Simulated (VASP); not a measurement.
A run of VASP 6.6.1:

INCAR

```
  PREC = Accurate
  ENCUT = 520
  EDIFF = 1E-7
  ISMEAR = 0
  SIGMA = 0.01
  LREAL = F
  LASPH = T
  NELM = 120
  ALGO = Normal
  ISIF = 2
  LWAVE = F
  LCHARG = F
  GGA = PE
  IBRION = 2
  NSW = 80
  EDIFFG = -0.03
  GGA_COMPAT = F
  NELMIN = 4
```

KPOINTS

```
regular mesh
0
Gamma
  5 5 5
```

Contents of POSCAR:

```
AlN
1.0
    0.0000000000      2.1839940000      2.1839940000
    2.1839940000      0.0000000000      2.1839940000
    2.1839940000      2.1839940000      0.0000000000
Al N
1 1
Direct
    0.0000000000      0.0000000000      0.0000000000
    0.7500000000      0.7500000000      0.7500000000
```

Potentials or basis: VASP PAW PBE potentials, release 64 (Al, N).

The run is started by

```bash
$ cat potpaw_PBE.64/Al/POTCAR potpaw_PBE.64/N/POTCAR > POTCAR
$ mpirun -np 1 vasp_std > vasp.out
```

Hardware: 1 thread of Intel Xeon 8481C, on a shared host.

Q: Estimate the wall time of this run.

A: It took 3.5 s on 1 thread of Intel Xeon 8481C, on a shared host, peak memory 0.12 GiB. Counts: scf iterations 13, k points 10, ion steps 1.
